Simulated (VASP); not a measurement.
The system is SnSe2.

```
Sn Se
1.0
     3.81100    0.00000    0.00000
    -1.90550    3.30042    0.00000
     0.00000    0.00000    6.13600
Sn Se
1 2
Direct
  0.00000 0.00000 0.00000
  0.33333 0.66667 0.24900
  0.66667 0.33333 0.75100
```

| Quantity | Value |
| --- | --- |
| Program | VASP 6.6.1 |
| Task | relaxation of cell and atoms |
| Functional | PBE |
| Dispersion | D3(BJ) |
| Potentials or basis | VASP PAW PBE potentials, release 64 (Sn_d, Se) |
| Cutoff | 500 eV |
| k mesh | 6 × 6 × 4 |
| Occupations | gaussian, width 0.01 eV |
| Spin | no spin polarisation |

At the start: pressure 3.3 GPa; volume 25.73 Å³/atom.

Task: How do energy, volume and symmetry change on relaxing?

Result: Over 10 steps the energy falls by 22.3 meV/atom and the volume is 25.61 Å³/atom (-0.4 %); space group P-3m1 (No. 164, to 0.1 Å) before and after.

The path:
```tsv
step	energy change (eV)	largest force (eV/Å)	pressure (GPa)	volume (Å³)
1	0.0000	0.8084	3.34	77.18
2	-0.0191	0.2923	-2.86	83.32
3	-0.0512	0.1599	-0.41	80.50
4	-0.0512	0.1716	-0.34	80.43
5	-0.0548	0.1271	-0.21	79.92
6	-0.0568	0.0569	0.00	79.13
7	-0.0591	0.0440	-0.03	78.82
8	-0.0644	0.0065	-0.08	77.89
9	-0.0656	0.0671	0.02	76.00
10	-0.0668	0.0293	-0.04	76.84
```

Final structure:
```
Sn Se
1.0
     3.83952    0.00000    0.00000
    -1.91976    3.32512    0.00000
     0.00000    0.00000    6.01836
Sn Se
1 2
Direct
  0.00000 0.00000 0.00000
  0.33333 0.66667 0.26539
  0.66667 0.33333 0.73461
```

Caveat: the relaxation stopped at a loose force limit of 0.05 eV/Å, so its end isn't a converged minimum.

Cost: the PBE+D3(BJ) cell relaxation behind this (3 atoms in its input) needed 4.1 min of wall time on one MPI rank of Intel Xeon (Emerald Rapids). The command was `mpirun -np 1 vasp_std > vasp.out`. The host was shared, so the time is rough.
